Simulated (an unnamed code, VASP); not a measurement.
## Two plane-wave programs on TlB

```
Tl B
1.0
     0.00000    2.62356    2.62356
     2.62356    0.00000    2.62356
     2.62356    2.62356    0.00000
Tl B
1 1
Direct
  0.00000 0.00000 0.00000
  0.50000 0.50000 0.50000
```

Alike in both runs: task relaxation of cell and atoms; functional PBE; k mesh 18 × 18 × 18; occupations gaussian, width 0.1 eV; no spin polarisation.

```csv
,VASP,unnamed code
version,VASP 6.6.1,unnamed code
potentials or method,"VASP PAW PBE potentials, release 64 (Tl_d, B)","scalar-relativistic, plane waves, PAW"
plane-wave cutoff (eV),600,420
valence electrons in the cell,16,16
```

```csv
,VASP,unnamed code,unnamed code less VASP
"gap on the k mesh at the Fermi level, each at its own relaxed structure (eV)",none,none,-
relaxed volume (Å³/atom),17.41,17.41,+0.003
relaxed length of the cell vector where the two differ most in proportion (Å),3.665,3.666,+0.0002
```

A gap of «none» marks a metal or a gap that the smearing closes.

Neither program's run includes spin-orbit coupling.

Cost of the runs:

|  | VASP | unnamed code |
| --- | --- | --- |
| wall time | not given | 41 s |
| run on | 1 core | 1 thread |
| processor | Intel Xeon Platinum 8488C (Sapphire Rapids) | Intel Xeon Platinum 8259CL (Skylake/Cascade Lake) |
| launch command | `mpirun -np 1 vasp_std > vasp.out` | `dft run input.yaml --threads 1 --pin off --max-ram 2560MiB --backend cpu --events-out ev --progress --plain --runs-dir out` |

Each time is that of a single run on a shared host, so it is rough. The unnamed code's time covers its whole relaxation, of 5 steps. The unnamed code was a development build.
